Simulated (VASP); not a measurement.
# Cr (Fd-3m) in VASP: further runs

Cr is run at these levels: PBE; tasks: single point.

Program: VASP 6.6.1. These are calculated values, not measurements. Logs are shortened: lines on timing, memory, paths and dates and some standing lists are left out, and cuts for length are marked.

### 1 The cell of the first run

The structure is cubic, space group Fd-3m (No. 227). Conventional cell: a = 5.100 Å, b = 5.100 Å, c = 5.100 Å, α = 90.00°, β = 90.00°, γ = 90.00°. Within 2.9 Å of Cr (site symmetry -43m) lie 4 Cr at 2.21 Å.

### 2 Single point, PBE

Contents of INCAR:

```
  PREC = Accurate
  ENCUT = 520
  EDIFF = 1E-7
  ISMEAR = -1
  SIGMA = 0.1
  LREAL = F
  LASPH = T
  NELM = 60
  ALGO = Normal
  ISIF = 2
  LWAVE = F
  LCHARG = F
  GGA = PE
  NBANDS = 19
```

Contents of KPOINTS:

```
Automatic mesh
0
Gamma
  12 12 12
```

Contents of POSCAR:

```
Cr
1.0
    0.0000000000      2.5499082060      2.5499082060
    2.5499082060      0.0000000000      2.5499082060
    2.5499082060      2.5499082060      0.0000000000
Cr
2
Direct
    0.1250000000      0.1250000000      0.1250000000
    0.8750000000      0.8750000000      0.8750000000
```

Potentials or basis: VASP PAW PBE potentials, release 64 (Cr_pv).

The run is started by

```bash
cat potpaw_PBE.64/Cr_pv/POTCAR > POTCAR
mpirun -np 1 vasp_std > vasp.out
```

OUTCAR:

```text
PREC = Accurate
   ENCUT = 520
   EDIFF = 1E-7
   ISMEAR = -1
   LREAL = F
   LASPH = T
   NELM = 60
   ISIF = 2
   GGA = PE

 ion  position               nearest neighbor table
   1  0.125  0.125  0.125-   2 2.21   2 2.21   2 2.21   2 2.21
   2  0.875  0.875  0.875-   1 2.21   1 2.21   1 2.21   1 2.21

  LATTYP: Found a face centered cubic cell.
 ALAT       =     5.0998164120

  Lattice vectors:

 A1 = (   0.0000000000,   2.5499082060,   2.5499082060)
 A2 = (   2.5499082060,   0.0000000000,   2.5499082060)
 A3 = (   2.5499082060,   2.5499082060,   0.0000000000)

Analysis of symmetry for initial positions (statically):
=====================================================================
 Subroutine PRICEL returns:
 Original cell was already a primitive cell.

 Routine SETGRP: Setting up the symmetry group for a
 face centered cubic supercell.

 Subroutine GETGRP returns: Found 48 space group operations
 (whereof 12 operations were pure point group operations)
 out of a pool of 48 trial point group operations.

The static configuration has the point symmetry D_3d.
 The point group associated with its full space group is O_h .

Analysis of symmetry for dynamics (positions and initial velocities):
=====================================================================
 Subroutine PRICEL returns:
 Original cell was already a primitive cell.

 Routine SETGRP: Setting up the symmetry group for a
 face centered cubic supercell.

 Subroutine GETGRP returns: Found 48 space group operations
 (whereof 12 operations were pure point group operations)
 out of a pool of 48 trial point group operations.

The dynamic configuration has the point symmetry D_3d.
 The point group associated with its full space group is O_h .

 Subroutine INISYM returns: Found 48 space group operations
 (whereof 12 operations are pure point group operations),
 and found     1 'primitive' translations

----------------------------------------------------------------------------------------

                                     Primitive cell

  volume of cell :      33.1592

  direct lattice vectors                    reciprocal lattice vectors
     0.000000000  2.549908206  2.549908206    -0.196085490  0.196085490  0.196085490
[... 74 lines left out ...]
   NGX,Y,Z   is equivalent  to a cutoff of  12.91, 12.91, 12.91 a.u.
   NGXF,Y,Z  is equivalent  to a cutoff of  25.82, 25.82, 25.82 a.u.
 SYSTEM =  unknown system
   PREC   = accura    normal or accurate (medium, high low for compatibility)
   ISTART =      0    job   : 0-new  1-cont  2-samecut
   ICHARG =      2    charge: 1-file 2-atom 10-const
   ISPIN  =      1    spin polarized calculation?
   LNONCOLLINEAR =      F non collinear calculations
   LSORBIT =      F    spin-orbit coupling
   LASPH  =      T    aspherical Exc in radial PAW
   ENCUT  =  520.0 eV  38.22 Ry    6.18 a.u.   6.70  6.70  6.70*2*pi/ulx,y,z
   NELM   =     60;   NELMIN=  2; NELMDL= -5     # of ELM steps
   EDIFF  = 0.1E-06   stopping-criterion for ELM
   LREAL  =      F    real-space projection
   EDIFFG = 0.1E-05   stopping-criterion for IOM
   NSW    =      0    number of steps for IOM
   IBRION =     -1    ionic relax: 0-MD 1-quasi-New 2-CG
   NFREE  =      0    steps in history (QN), initial steepest desc. (CG)
   ISIF   =      2    stress and relaxation
   ISYM   =      2    0-nonsym 1-usesym 2-fastsym
   POTIM  = 0.5000    time-step for ionic-motion
   TEBEG  =    0.0;   TEEND  =   0.0 temperature during run
   PSTRESS=    0.0 pullay stress
   NELECT =      24.0000    total number of electrons
   NUPDOWN=      -1.0000    fix difference up-down
   EMIN   =  10.00;   EMAX   =-10.00  energy-range for DOS
   EFERMI =   0.00;   METHOD = LEGACY
   ISMEAR =    -1;   SIGMA  =   0.10  broadening in eV -4-tet -1-fermi 0-gaus
   EFERMI_NEDOS =   21; number of points for ismear=-14 and -15
   IALGO  =     38    algorithm
   IMIX   =      4    mixing-type and parameters
     AMIX     =   0.40;   BMIX     =  1.00
     AMIX_MAG =   1.60;   BMIX_MAG =  1.00
  volume/ion in A,a.u.               =      16.58       111.88
  Fermi-wavevector in a.u.,A,eV,Ry     =   1.469865  2.777642 29.395418  2.160502
  Thomas-Fermi vector in A             =   2.585191
   LORBIT       =      0    0 simple, 1 ext, 2 COOP (PROOUT), +10 PAW based schemes
   GGA     = PE    functional components
   LHFCALC =     F    Hartree Fock is set to
   AEXX    =    0.0000 exact exchange contribution
   IVDW    =     0    specifies the selected vdW correction
   LEPSILON=     F    determine dielectric tensor
   LRPA    =     F    only Hartree local field effects (RPA)
 non-spin polarized calculation
  energy-cutoff  :      520.00
  volume of cell :       33.16
 maximum number of plane-waves:       911
   NGX = 13   NGY = 13   NGZ = 13

 number of electron      24.0000011 magnetization

 Free energy of the ion-electron system (eV)
  ---------------------------------------------------
  ext. energy  EPLUGINS =         0.00000000
  ---------------------------------------------------
  free energy    TOTEN  =       -14.78645460 eV

  energy without entropy =      -14.65052616  energy(sigma->0) =      -14.71849038

 E-fermi :   6.2393     XC(G=0): -11.3110

 val. band max:        6.2288350581   @ k =   0.5000   0.3333   0.0000
 cond. band min:       6.2409521695   @ k =  -0.4167   0.4167   0.0000
 fundamental gap:      0.0121171114
 Fermi energy:         6.2393358705

 k-point     1 :       0.0000    0.0000    0.0000
  band No.  band energies     occupation
      1     -36.4116      2.00000
      2     -36.4116      2.00000
      3     -36.4116      2.00000
      4     -35.6160      2.00000
      5     -35.6160      2.00000
      6     -35.6160      2.00000
[... 505 lines left out ...]
      6     -35.4526      2.00000
[... 11 lines left out ...]
     18      10.2653      0.00000
     19      14.3710      0.00000

 [... further k-points ...]
[... 5 lines left out ...]
  --------------------------------------------------------------------------------------
  -------------------------------------------------------------------------------------
  Total        0.0480007      0.0480007      0.0480007      0.0000000      0.0000000      0.0000000
  in kB        2.3192877      2.3192877      2.3192877      0.0000000      0.0000000      0.0000000
  external PRESSURE =       2.3192877 kB  Pullay stress =       0.0000000 kB

 VOLUME and BASIS-vectors are now :
 -----------------------------------------------------------------------------
  energy-cutoff  :      520.00
  volume of cell :       33.16
      direct lattice vectors                 reciprocal lattice vectors
     0.000000000  2.549908206  2.549908206    -0.196085490  0.196085490  0.196085490
     2.549908206  0.000000000  2.549908206     0.196085490 -0.196085490  0.196085490
     2.549908206  2.549908206  0.000000000     0.196085490  0.196085490 -0.196085490

 POSITION                                       TOTAL-FORCE (eV/Angst)
 -----------------------------------------------------------------------------------
      0.63748      0.63748      0.63748        -0.000000     -0.000000     -0.000000
      4.46234      4.46234      4.46234         0.000000      0.000000      0.000000
 -----------------------------------------------------------------------------------
    total drift:                                0.000000     -0.000000     -0.000000

  FREE ENERGIE OF THE ION-ELECTRON SYSTEM (eV)
  ---------------------------------------------------
  free  energy   TOTEN  =       -14.7864546015 eV

  energy  without entropy=      -14.6505261556  energy(sigma->0) =      -14.71849038
```

stdout:

```text
POSCAR found type information on POSCAR Cr
 POSCAR found :  1 types and       2 ions
 scaLAPACK will be used
 LDA part: xc-table for (Slater+PW92), standard interpolation
 POSCAR, INCAR and KPOINTS ok, starting setup
 FFT: planning ... GRIDC
 FFT: planning ... GRID_SOFT
 FFT: planning ... GRID
 WAVECAR not read
 entering main loop
```

Wall time 36 s (1 thread of Intel Xeon Platinum 8259CL at 2.50GHz (Skylake/Cascade Lake), shared host); peak memory 0.15 GiB.

What came out:

```yaml
Free_energy: -14.7865 eV
Pressure: 0.2 GPa
Band_gap_on_the_k_mesh: zero (band 12 reaches 6.48 eV, above the bottom of band 13 at 5.99 eV)
```

Levels at points of the mesh, in eV from the Fermi level:
| k point | band 8 | band 9 | band 10 | band 11 | band 12 | band 13 | band 14 | band 15 | band 16 | band 17 |
| --- | --- | --- | --- | --- | --- | --- | --- | --- | --- | --- |
| (0.00, 0.00, 0.00) | -1.51 | -1.51 | -1.05 | -1.05 | -1.05 | 1.07 | 1.07 | 1.07 | 3.12 | 3.12 |
| (0.50, 0.00, 0.00) | -1.90 | -1.42 | -1.42 | -1.07 | -1.07 | -0.03 | 1.82 | 1.82 | 2.76 | 2.76 |
| (0.50, 0.50, 0.00) | -2.57 | -0.97 | -0.97 | -0.09 | -0.09 | 0.76 | 0.76 | 2.98 | 2.98 | 4.08 |

Caveat: the run has no spin polarisation. Spin polarisation is off, so any magnetic state and its effect on volume and gap are missing.

### 3 Single point, PBE (volume scaled by 1.04)

Contents of INCAR:

```
SYSTEM = Cr
PREC     = Accurate       ! precision mode
ENCUT    = 520            ! plane-wave cutoff, eV
EDIFF    = 1E-6           ! SCF threshold, eV
ISMEAR   = -1             ! smearing method
SIGMA    = 0.1            ! smearing width, eV
LREAL    = .FALSE.        ! projectors in reciprocal space
LASPH    = .TRUE.         ! aspherical terms in the spheres
NELM     = 60             ! most SCF steps
ALGO     = Normal         ! electronic algorithm
ISIF     = 2              ! what is computed and relaxed
LWAVE    = .FALSE.        ! write WAVECAR
LCHARG   = .FALSE.        ! write CHGCAR
GGA      = PE             ! functional
NBANDS   = 19             ! bands
```

Contents of KPOINTS:

```
regular mesh
0
G
  12 12 12
  0 0 0
```

Contents of POSCAR:

```
Cr
1.0
    0.0000000000      2.5834634777      2.5834634777
    2.5834634777      0.0000000000      2.5834634777
    2.5834634777      2.5834634777      0.0000000000
Cr
2
Direct
    0.1250000000      0.1250000000      0.1250000000
    0.8750000000      0.8750000000      0.8750000000
```

Potentials or basis: VASP PAW PBE potentials, release 64 (Cr_pv).

The run is started by

```bash
cat potpaw_PBE.64/Cr_pv/POTCAR > POTCAR
mpirun -np 1 vasp_std > vasp.out
```

OUTCAR:

```text
SYSTEM = Cr
   PREC = Accurate
   ENCUT = 520
   EDIFF = 1E-6
   ISMEAR = -1
   LREAL = .FALSE.
   LASPH = .TRUE.
   NELM = 60
   ISIF = 2
   GGA = PE

 ion  position               nearest neighbor table
   1  0.125  0.125  0.125-   2 2.24   2 2.24   2 2.24   2 2.24
   2  0.875  0.875  0.875-   1 2.24   1 2.24   1 2.24   1 2.24

  LATTYP: Found a face centered cubic cell.
 ALAT       =     5.1669269554

  Lattice vectors:

 A1 = (   0.0000000000,   2.5834634777,   2.5834634777)
 A2 = (   2.5834634777,   0.0000000000,   2.5834634777)
 A3 = (   2.5834634777,   2.5834634777,   0.0000000000)

Analysis of symmetry for initial positions (statically):
=====================================================================
 Subroutine PRICEL returns:
 Original cell was already a primitive cell.

 Routine SETGRP: Setting up the symmetry group for a
 face centered cubic supercell.

 Subroutine GETGRP returns: Found 48 space group operations
 (whereof 12 operations were pure point group operations)
 out of a pool of 48 trial point group operations.

The static configuration has the point symmetry D_3d.
 The point group associated with its full space group is O_h .

Analysis of symmetry for dynamics (positions and initial velocities):
=====================================================================
 Subroutine PRICEL returns:
 Original cell was already a primitive cell.

 Routine SETGRP: Setting up the symmetry group for a
 face centered cubic supercell.

 Subroutine GETGRP returns: Found 48 space group operations
 (whereof 12 operations were pure point group operations)
 out of a pool of 48 trial point group operations.

The dynamic configuration has the point symmetry D_3d.
 The point group associated with its full space group is O_h .

 Subroutine INISYM returns: Found 48 space group operations
[... 110 lines left out ...]
   EMIN   =  10.00;   EMAX   =-10.00  energy-range for DOS
   EFERMI =   0.00;   METHOD = LEGACY
   ISMEAR =    -1;   SIGMA  =   0.10  broadening in eV -4-tet -1-fermi 0-gaus
   EFERMI_NEDOS =   21; number of points for ismear=-14 and -15
   IALGO  =     38    algorithm
   IMIX   =      4    mixing-type and parameters
     AMIX     =   0.40;   BMIX     =  1.00
     AMIX_MAG =   1.60;   BMIX_MAG =  1.00
  volume/ion in A,a.u.               =      17.24       116.36
  Fermi-wavevector in a.u.,A,eV,Ry     =   1.450773  2.741564 28.636774  2.104743
  Thomas-Fermi vector in A             =   2.568347
   LORBIT       =      0    0 simple, 1 ext, 2 COOP (PROOUT), +10 PAW based schemes
   GGA     = PE    functional components
   LHFCALC =     F    Hartree Fock is set to
   AEXX    =    0.0000 exact exchange contribution
   IVDW    =     0    specifies the selected vdW correction
   LEPSILON=     F    determine dielectric tensor
   LRPA    =     F    only Hartree local field effects (RPA)
 non-spin polarized calculation
  energy-cutoff  :      520.00
  volume of cell :       34.49
 maximum number of plane-waves:       950
   NGX = 13   NGY = 13   NGZ = 13

 number of electron      23.9999978 magnetization

 Free energy of the ion-electron system (eV)
  ---------------------------------------------------
  ext. energy  EPLUGINS =         0.00000000
  ---------------------------------------------------
  free energy    TOTEN  =       -14.77270026 eV

  energy without entropy =      -14.63038433  energy(sigma->0) =      -14.70154230

 E-fermi :   5.8339     XC(G=0): -11.1173

 val. band max:        5.8247156238   @ k =  -0.3333   0.2500   0.0000
 cond. band min:       5.8458007884   @ k =   0.4167   0.1667   0.0000
 fundamental gap:      0.0210851646
 Fermi energy:         5.8339485442

 k-point     1 :       0.0000    0.0000    0.0000
  band No.  band energies     occupation
      1     -36.7861      2.00000
      2     -36.7861      2.00000
      3     -36.7861      2.00000
      4     -36.0678      2.00000
      5     -36.0678      2.00000
      6     -36.0678      2.00000
[... 505 lines left out ...]
      6     -35.9231      2.00000
[... 11 lines left out ...]
     18       9.6884      0.00000
     19      13.6859      0.00000

 [... further k-points ...]

------------------------ aborting loop because EDIFF is reached ----------------------------------------

  FORCE on cell =-STRESS in cart. coord.  units (eV):
  Direction    XX          YY          ZZ          XY          YZ          ZX
  --------------------------------------------------------------------------------------
  -------------------------------------------------------------------------------------
  Total       -0.7622068     -0.7622068     -0.7622068     -0.0000000     -0.0000000      0.0000000
  in kB      -35.4116703    -35.4116703    -35.4116703     -0.0000000     -0.0000000      0.0000000
  external PRESSURE =     -35.4116703 kB  Pullay stress =       0.0000000 kB

 VOLUME and BASIS-vectors are now :
 -----------------------------------------------------------------------------
  energy-cutoff  :      520.00
  volume of cell :       34.49
      direct lattice vectors                 reciprocal lattice vectors
     0.000000000  2.583463478  2.583463478    -0.193538637  0.193538637  0.193538637
     2.583463478  0.000000000  2.583463478     0.193538637 -0.193538637  0.193538637
     2.583463478  2.583463478  0.000000000     0.193538637  0.193538637 -0.193538637

 POSITION                                       TOTAL-FORCE (eV/Angst)
 -----------------------------------------------------------------------------------
      0.64587      0.64587      0.64587        -0.000000      0.000000     -0.000000
      4.52106      4.52106      4.52106         0.000000     -0.000000      0.000000
 -----------------------------------------------------------------------------------
    total drift:                                0.000000     -0.000000     -0.000000

  FREE ENERGIE OF THE ION-ELECTRON SYSTEM (eV)
  ---------------------------------------------------
  free  energy   TOTEN  =       -14.7727002613 eV

  energy  without entropy=      -14.6303843342  energy(sigma->0) =      -14.70154230
```

Run time: 30 s. Hardware: 1 thread of Intel Xeon Platinum 8259CL at 2.50GHz (Skylake/Cascade Lake), shared host; peak memory 0.17 GiB.

Results:

```
Free energy            : -14.7727 eV
Pressure               : -3.5 GPa
Band gap on the k mesh : zero (band 12 reaches 6.07 eV, above the bottom of band 13 at 5.61 eV)
```

Caveat: the run has no spin polarisation.
